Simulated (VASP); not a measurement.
# Li in VASP: a series of runs

Li is run at these levels: PBEsol; tasks: single point.

Everything below comes from runs of VASP 6.6.1. Logs are shortened: lines on timing, memory, paths and dates and some standing lists are left out, and cuts for length are marked.

### 1 The cell of the first run

The typed cell holds 3 atoms: a = 7.822 Å, b = 7.789 Å, c = 7.779 Å, α = 22.88°, β = 23.03°, γ = 22.91°.

### 2 Single point, PBEsol (equal xy, yz and zx shear strains of +1 %)

INCAR reads:

```
SYSTEM = Li
PREC = Accurate ; ENCUT = 520
EDIFF = 1E-6 ; ISMEAR = -1
SIGMA = 0.05 ; LREAL = .False.
LASPH = .True. ; NELM = 60
ALGO = Normal ; ISIF = 2
LWAVE = .False. ; LCHARG = .False.
GGA = PS ; NBANDS = 12
```

KPOINTS reads:

```
regular mesh
0
Gamma
  12 12 12
  0 0 0
```

POSCAR reads:

```
Li
1.0
    1.5929163707      0.9408749900      7.6005283998
   -1.5080815607      0.9253700004      7.5850234102
    0.0289896900     -1.7524204905      7.5793481900
Li
3
Direct
    0.0000000000      0.0000000000      0.0000000000
    0.2220000000      0.2220000000      0.2220000000
    0.7780000000      0.7780000000      0.7780000000
```

Potentials or basis: VASP PAW PBE potentials, release 64 (Li_sv).

The run is started by

```console
> cat potpaw_PBE.64/Li_sv/POTCAR > POTCAR
> mpirun -np 1 vasp_std > vasp.out
```

OUTCAR:

```text
SYSTEM = Li
   PREC = Accurate
   ENCUT = 520
   EDIFF = 1E-6
   ISMEAR = -1
   LREAL = .False.
   LASPH = .True.
   NELM = 60
   ISIF = 2
   GGA = PS

 ion  position               nearest neighbor table
   1  0.000  0.000  0.000-
   2  0.222  0.222  0.222-
   3  0.778  0.778  0.778-

  LATTYP: Found a triclinic cell.
 ALAT       =     3.0875851650
 B/A-ratio  =     1.0043692043
 C/A-ratio  =     2.5195590835
 COS(alpha) =     0.0074714277
 COS(beta)  =     0.1954318846
 COS(gamma) =     0.4934652004

  Lattice vectors:

 A1 = (   1.5370712507,  -2.6777904909,  -0.0056752202)
 A2 = (   3.1009979314,   0.0155049896,   0.0155049896)
 A3 = (   0.0289896900,  -1.7524204905,   7.5793481900)

Analysis of symmetry for initial positions (statically):
=====================================================================
 Subroutine PRICEL returns:
 Original cell was already a primitive cell.

 Routine SETGRP: Setting up the symmetry group for a
 triclinic supercell.

 Subroutine GETGRP returns: Found  2 space group operations
 (whereof  2 operations were pure point group operations)
 out of a pool of  2 trial point group operations.

The static configuration has the point symmetry S_2 .

Analysis of symmetry for dynamics (positions and initial velocities):
=====================================================================
 Subroutine PRICEL returns:
 Original cell was already a primitive cell.

 Routine SETGRP: Setting up the symmetry group for a
 triclinic supercell.

 Subroutine GETGRP returns: Found  2 space group operations
 (whereof  2 operations were pure point group operations)
 out of a pool of  2 trial point group operations.

The dynamic configuration has the point symmetry S_2 .

 Subroutine INISYM returns: Found  2 space group operations
 (whereof  2 operations are pure point group operations),
 and found     1 'primitive' translations

----------------------------------------------------------------------------------------

                                     Primitive cell

  volume of cell :      63.1896

  direct lattice vectors                    reciprocal lattice vectors
     1.592916371  0.940874990  7.600528400     0.321348000  0.184368354  0.041398692
    -1.508081561  0.925370000  7.585023410    -0.323637760  0.187577239  0.044607577
     0.028989690 -1.752420491  7.579348190     0.001634096 -0.372601257  0.045782110

  length of vectors
     7.822445926  7.788658406  7.779353248     0.372786908  0.376718006  0.375406937

  position of ions in fractional coordinates (direct lattice)
     0.000000000  0.000000000  0.000000000
     0.222000000  0.222000000  0.222000000
     0.778000000  0.778000000  0.778000000

  ion indices of the primitive-cell ions
   primitive index   ion index
                 1           1
                 2           2
                 3           3

----------------------------------------------------------------------------------------

 KPOINTS: regular mesh

Automatic generation of k-mesh.
 Grid dimensions read from file:
 generate k-points for:   12   12   12

 Generating k-lattice:

  Cartesian coordinates                     Fractional coordinates (reciprocal lattice)
     0.026779000  0.015364030  0.003449891     0.083333333 -0.000000000  0.000000000
    -0.026969813  0.015631437  0.003717298     0.000000000  0.083333333 -0.000000000
     0.000136175 -0.031050105  0.003815176     0.000000000  0.000000000  0.083333333

  Length of vectors
     0.031065576  0.031393167  0.031283911

  Shift w.r.t. Gamma in fractional coordinates (k-lattice)
     0.000000000  0.000000000  0.000000000

 Subroutine IBZKPT returns following result:
 ===========================================

 Found    868 irreducible k-points:

 Following reciprocal coordinates:
            Coordinates               Weight
  0.000000  0.000000  0.000000      1.000000
  0.083333  0.000000  0.000000      2.000000
  0.166667  0.000000  0.000000      2.000000
  0.250000  0.000000  0.000000      2.000000
  0.333333  0.000000  0.000000      2.000000
  0.416667  0.000000  0.000000      2.000000
[... 16 lines left out ...]
  0.250000  0.166667  0.000000      2.000000
  0.333333  0.166667  0.000000      2.000000
 [... further k-points ...]
   k-points           NKPTS =    868   k-points in BZ     NKDIM =    868   number of bands    NBANDS=     12
   number of dos      NEDOS =    301   number of ions     NIONS =      3
   total plane-waves  NPLWV = 216000
   dimension x,y,z NGX =    60 NGY =   60 NGZ =   60
   dimension x,y,z NGXF=   120 NGYF=  120 NGZF=  120
   ions per type =               3
   NGX,Y,Z   is equivalent  to a cutoff of  12.75, 12.81, 12.82 a.u.
   NGXF,Y,Z  is equivalent  to a cutoff of  25.50, 25.61, 25.64 a.u.
 SYSTEM =  Li
   PREC   = accura    normal or accurate (medium, high low for compatibility)
   ISTART =      0    job   : 0-new  1-cont  2-samecut
   ICHARG =      2    charge: 1-file 2-atom 10-const
   ISPIN  =      1    spin polarized calculation?
   LNONCOLLINEAR =      F non collinear calculations
   LSORBIT =      F    spin-orbit coupling
   LASPH  =      T    aspherical Exc in radial PAW
   ENCUT  =  520.0 eV  38.22 Ry    6.18 a.u.  14.54 14.48 14.46*2*pi/ulx,y,z
   NELM   =     60;   NELMIN=  2; NELMDL= -5     # of ELM steps
   EDIFF  = 0.1E-05   stopping-criterion for ELM
   LREAL  =      F    real-space projection
   EDIFFG = 0.1E-04   stopping-criterion for IOM
   NSW    =      0    number of steps for IOM
   IBRION =     -1    ionic relax: 0-MD 1-quasi-New 2-CG
   NFREE  =      0    steps in history (QN), initial steepest desc. (CG)
   ISIF   =      2    stress and relaxation
   ISYM   =      2    0-nonsym 1-usesym 2-fastsym
   POTIM  = 0.5000    time-step for ionic-motion
   TEBEG  =    0.0;   TEEND  =   0.0 temperature during run
   PSTRESS=    0.0 pullay stress
   NELECT =       9.0000    total number of electrons
   NUPDOWN=      -1.0000    fix difference up-down
   EMIN   =  10.00;   EMAX   =-10.00  energy-range for DOS
   EFERMI =   0.00;   METHOD = LEGACY
   ISMEAR =    -1;   SIGMA  =   0.05  broadening in eV -4-tet -1-fermi 0-gaus
   EFERMI_NEDOS =   21; number of points for ismear=-14 and -15
   IALGO  =     38    algorithm
   IMIX   =      4    mixing-type and parameters
     AMIX     =   0.40;   BMIX     =  1.00
     AMIX_MAG =   1.60;   BMIX_MAG =  1.00
  volume/ion in A,a.u.               =      21.06       142.14
  Fermi-wavevector in a.u.,A,eV,Ry     =   0.854950  1.615620  9.945024  0.730939
  Thomas-Fermi vector in A             =   1.971624
   LORBIT       =      0    0 simple, 1 ext, 2 COOP (PROOUT), +10 PAW based schemes
   GGA     = PS    functional components
   LHFCALC =     F    Hartree Fock is set to
   AEXX    =    0.0000 exact exchange contribution
   IVDW    =     0    specifies the selected vdW correction
   LEPSILON=     F    determine dielectric tensor
   LRPA    =     F    only Hartree local field effects (RPA)
 non-spin polarized calculation
  energy-cutoff  :      520.00
  volume of cell :       63.19
 maximum number of plane-waves:      1717
 NGX is ok and might be reduce to    60

 number of electron       9.0000011 magnetization

 Free energy of the ion-electron system (eV)
  ---------------------------------------------------
  ext. energy  EPLUGINS =         0.00000000
  ---------------------------------------------------
  free energy    TOTEN  =        -5.90730001 eV

  energy without entropy =       -5.89598273  energy(sigma->0) =       -5.90164137

 E-fermi :   0.5015     XC(G=0):  -6.9247

 val. band max:        0.4999848624   @ k =  -0.0833  -0.1667   0.1667
 cond. band min:       0.5021784520   @ k =  -0.0000   0.5000   0.0000
 fundamental gap:      0.0021935896
 Fermi energy:         0.5015443562

 k-point     1 :       0.0000    0.0000    0.0000
  band No.  band energies     occupation
      1     -45.4586      2.00000
      2     -45.4461      2.00000
      3     -45.4412      2.00000
      4      -2.9828      2.00000
      5      -1.0501      2.00000
      6      -1.0497      2.00000
      7       6.0553      0.00000
      8       6.0810      0.00000
      9      12.9090      0.00000
     10      13.0920      0.00000
     11      13.0969      0.00000
     12      13.1899      0.00000

 k-point     2 :       0.0833    0.0000    0.0000
  band No.  band energies     occupation
      1     -45.4577      2.00000
      2     -45.4454      2.00000
      3     -45.4406      2.00000
      4      -2.8740      2.00000
      5      -1.0268      2.00000
      6      -0.8416      2.00000
      7       5.9230      0.00000
      8       6.3408      0.00000
      9      11.6163      0.00000
     10      12.3292      0.00000
     11      12.4996      0.00000
     12      12.7140      0.00000

 k-point     3 :       0.1667    0.0000    0.0000
  band No.  band energies     occupation
      1     -45.4553      2.00000
      2     -45.4436      2.00000
      3     -45.4390      2.00000
      4      -2.5471      2.00000
      5      -0.7780      2.00000
      6      -0.4010      2.00000
      7       5.8594      0.00000
      8       6.7249      0.00000
      9       9.6013      0.00000
     10      10.6772      0.00000
     11      11.3291      0.00000
     12      11.7341      0.00000
[... 286 lines left out ...]
 k-point    23 :       0.2500    0.1667    0.0000
  band No.  band energies     occupation
      1     -45.4530      2.00000
      2     -45.4424      2.00000
      3     -45.4374      2.00000
      4      -2.1915      2.00000
      5      -0.7335      2.00000
      6       0.2784      1.97721
      7       5.4282      0.00000
      8       7.3633      0.00000
      9       8.8330      0.00000
     10       9.2961      0.00000
     11       9.7196      0.00000
     12      11.2240      0.00000

 k-point    24 :       0.3333    0.1667    0.0000
  band No.  band energies     occupation
      1     -45.4501      2.00000
      2     -45.4402      2.00000
      3     -45.4357      2.00000
      4      -1.6382      2.00000
      5      -0.2724      2.00000
      6       0.9495      0.00026
      7       5.4018      0.00000
      8       7.0951      0.00000
      9       7.5104      0.00000
     10       8.1332      0.00000
     11       8.6366      0.00000
     12      10.1070      0.00000

 [... further k-points ...]

------------------------ aborting loop because EDIFF is reached ----------------------------------------

  FORCE on cell =-STRESS in cart. coord.  units (eV):
  Direction    XX          YY          ZZ          XY          YZ          ZX
  --------------------------------------------------------------------------------------
  -------------------------------------------------------------------------------------
  Total       -0.2103552     -0.1991633     -0.3137945     -0.0384379     -0.0209732     -0.0253657
  in kB       -5.3335722     -5.0498004     -7.9562853     -0.9745969     -0.5317784     -0.6431503
  external PRESSURE =      -6.1132193 kB  Pullay stress =       0.0000000 kB

 VOLUME and BASIS-vectors are now :
 -----------------------------------------------------------------------------
  energy-cutoff  :      520.00
  volume of cell :       63.19
      direct lattice vectors                 reciprocal lattice vectors
     1.592916371  0.940874990  7.600528400     0.321348000  0.184368354  0.041398692
    -1.508081561  0.925370000  7.585023410    -0.323637760  0.187577239  0.044607577
     0.028989690 -1.752420491  7.579348190     0.001634096 -0.372601257  0.045782110

 POSITION                                       TOTAL-FORCE (eV/Angst)
 -----------------------------------------------------------------------------------
      0.00000      0.00000      0.00000        -0.000000      0.000000      0.000000
      0.02527      0.02527      5.05381         0.003869     -0.000041      0.009059
      0.08856      0.08856     17.71109        -0.003869      0.000041     -0.009059
 -----------------------------------------------------------------------------------
    total drift:                               -0.000000     -0.000000      0.000000

  FREE ENERGIE OF THE ION-ELECTRON SYSTEM (eV)
  ---------------------------------------------------
  free  energy   TOTEN  =        -5.9073000120 eV

  energy  without entropy=       -5.8959827273  energy(sigma->0) =       -5.90164137
```

It took 35 min on 1 thread of Intel Xeon Platinum 8259CL at 2.50GHz (Skylake/Cascade Lake), shared host; peak memory 0.8 GiB.

Results:

```yaml
Free_energy: -5.9073 eV
Largest_force: 0.010 eV/Å
Band_gap_on_the_k_mesh: zero (an odd number of electrons rules out a gap without spin polarisation)
```

Forces on the atoms (eV/Å):
```
Li   0.000  0.000  0.000
Li   0.004  0.000  0.009
Li  -0.004  0.000 -0.009
```

Caveat: the cell differs from its parent crystal (equal xy, yz and zx shear strains of +1 %); the cutoff is under 1.25 times the usual one of these potentials, so pressure, stress and relaxed cells hold a basis-set (Pulay) error; the PAW data sets were made with another functional, which shifts forces and pressure a little.

### 3 Single point, PBEsol (19.80 Å³/atom)

This run uses another cell than the first one, of 19.80 Å³/atom.

INCAR reads:

```
SYSTEM = Li
  PREC = Accurate
  ENCUT = 520
  EDIFF = 1E-6
  ISMEAR = -1
  SIGMA = 0.05
  LREAL = .FALSE.
  LASPH = .TRUE.
  NELM = 100
  ALGO = Normal
  ISIF = 2
  LWAVE = .FALSE.
  LCHARG = .TRUE.
  GGA = PS
  LELF = .TRUE.
  LVHAR = .TRUE.
  NBANDS = 12
```

KPOINTS reads:

```
Automatic mesh
0
G
  12 12 12
  0 0 0
```

POSCAR reads:

```
Li
1.0
    1.5188472484      0.8769068677      7.4333932688
   -1.5188472484      0.8769068677      7.4333932688
    0.0000000000     -1.7538137355      7.4333932688
Li
3
Direct
    0.0000000000      0.0000000000      0.0000000000
    0.2220000000      0.2220000000      0.2220000000
    0.7780000000      0.7780000000      0.7780000000
```

Potentials or basis: VASP PAW PBE potentials, release 64 (Li_sv).

The run is started by

```console
> cat potpaw_PBE.64/Li_sv/POTCAR > POTCAR
> mpirun -np 1 vasp_std > vasp.out
```

OUTCAR:

```text
SYSTEM = Li
   PREC = Accurate
   ENCUT = 520
   EDIFF = 1E-6
   ISMEAR = -1
   LREAL = .FALSE.
   LASPH = .TRUE.
   NELM = 100
   ISIF = 2
   GGA = PS

 ion  position               nearest neighbor table
   1  0.000  0.000  0.000-
   2  0.222  0.222  0.222-
   3  0.778  0.778  0.778-

  LATTYP: Found a trigonal (rhomboedric) cell.
 ALAT       =     7.6374863736
 COS(alpha) =     0.9209034946

  Lattice vectors:
[... 549 lines left out ...]

------------------------ aborting loop because EDIFF is reached ----------------------------------------

  FORCE on cell =-STRESS in cart. coord.  units (eV):
  Direction    XX          YY          ZZ          XY          YZ          ZX
  --------------------------------------------------------------------------------------
  -------------------------------------------------------------------------------------
  Total        0.1117753      0.1117753     -0.0058620      0.0000000      0.0000000      0.0000000
  in kB        3.0147448      3.0147448     -0.1581074      0.0000000      0.0000000      0.0000000
  external PRESSURE =       1.9571274 kB  Pullay stress =       0.0000000 kB

 VOLUME and BASIS-vectors are now :
 -----------------------------------------------------------------------------
  energy-cutoff  :      520.00
  volume of cell :       59.40
      direct lattice vectors                 reciprocal lattice vectors
     1.518847248  0.876906868  7.433393269     0.329197028  0.190061993  0.044842688
    -1.518847248  0.876906868  7.433393269    -0.329197028  0.190061993  0.044842688
     0.000000000 -1.753813736  7.433393269     0.000000000 -0.380123985  0.044842688

 POSITION                                       TOTAL-FORCE (eV/Angst)
 -----------------------------------------------------------------------------------
      0.00000      0.00000      0.00000         0.000000     -0.000000     -0.000000
      0.00000     -0.00000      4.95064         0.000000     -0.000000      0.010347
      0.00000     -0.00000     17.34954         0.000000      0.000000     -0.010347
 -----------------------------------------------------------------------------------
    total drift:                               -0.000000     -0.000000      0.000000

  FREE ENERGIE OF THE ION-ELECTRON SYSTEM (eV)
  ---------------------------------------------------
  free  energy   TOTEN  =        -5.9098946489 eV

  energy  without entropy=       -5.8989679027  energy(sigma->0) =       -5.90443128
```

OSZICAR:

```text
N       E                     dE             d eps       ncg     rms          rms(c)
DAV:   1     0.261206337270E+02    0.26121E+02   -0.34975E+03  4544   0.661E+02
DAV:   2    -0.174959344700E-01   -0.26138E+02   -0.25382E+02  5360   0.152E+02
DAV:   3    -0.582775640744E+01   -0.58103E+01   -0.57650E+01  8688   0.387E+01
DAV:   4    -0.591494480224E+01   -0.87188E-01   -0.87146E-01  6008   0.817E+00
DAV:   5    -0.591701742394E+01   -0.20726E-02   -0.20725E-02  7136   0.950E-01    0.570E-01
DAV:   6    -0.591205127614E+01    0.49661E-02   -0.25385E-03  7756   0.256E-01    0.318E-01
DAV:   7    -0.590979290618E+01    0.22584E-02   -0.36273E-03  7532   0.342E-01    0.379E-02
DAV:   8    -0.590989327019E+01   -0.10036E-03   -0.11125E-03  6724   0.167E-01    0.382E-02
DAV:   9    -0.590991719600E+01   -0.23926E-04   -0.71319E-05  7636   0.557E-02    0.514E-02
DAV:  10    -0.590989469720E+01    0.22499E-04   -0.38691E-05  8060   0.393E-02    0.283E-03
DAV:  11    -0.590989464892E+01    0.48283E-07   -0.19578E-06  4848   0.106E-02
   1 F= -.59098946E+01 E0= -.59044313E+01  d E =-.109267E-01
```

stdout:

```text
POSCAR found type information on POSCAR Li
 POSCAR found :  1 types and       3 ions
 scaLAPACK will be used
 -----------------------------------------------------------------------------
|                                                                             |
|                                                                             |
|     You enforced a specific xc type in the INCAR file but a different       |
|     I HOPE YOU KNOW WHAT YOU ARE DOING!                                     |
|                                                                             |
 -----------------------------------------------------------------------------

 LDA part: xc-table for (Slater+PW92), standard interpolation
 POSCAR, INCAR and KPOINTS ok, starting setup
 FFT: planning ... GRIDC
 FFT: planning ... GRID_SOFT
 FFT: planning ... GRID
 WAVECAR not read
 entering main loop
```

Wall time 19 min (1 thread of Oxide Virtual Turin-like, shared host); peak memory 0.47 GiB.

What came out:

```yaml
Free_energy: -5.9099 eV
Largest_force: 0.010 eV/Å
Band_gap_on_the_k_mesh: zero (an odd number of electrons rules out a gap without spin polarisation)
```

Forces on the atoms (eV/Å):
```
Li   0.000  0.000  0.000
Li   0.000  0.000  0.010
Li   0.000  0.000 -0.010
```

Levels at points of the mesh, in eV from the Fermi level:
```
           k point  band 1  band 2  band 3  band 4  band 5  band 6  band 7  band 8  band 9  band 10
(0.00, 0.00, 0.00)  -45.85  -45.84  -45.83   -3.56   -1.59   -1.59    5.82    5.85   13.05    13.05
(0.50, 0.00, 0.00)  -45.83  -45.82  -45.82   -0.05    0.87    1.07    3.85    3.96    4.59     8.62
(0.50, 0.50, 0.00)  -45.83  -45.83  -45.82    0.25    0.34    1.22    3.34    4.52    5.62     6.93
(0.50, 0.50, 0.50)  -45.85  -45.84  -45.83   -3.06   -3.06    0.00    3.04   10.71   10.76    12.73
```

Caveat: the cutoff is under 1.25 times the usual one of these potentials, so pressure, stress and relaxed cells hold a basis-set (Pulay) error; the PAW data sets were made with another functional, which shifts forces and pressure a little.

(Part 1 of 3 ends here.)

The gap in the log of VASP goes by the Fermi energy; the results here count the filled bands.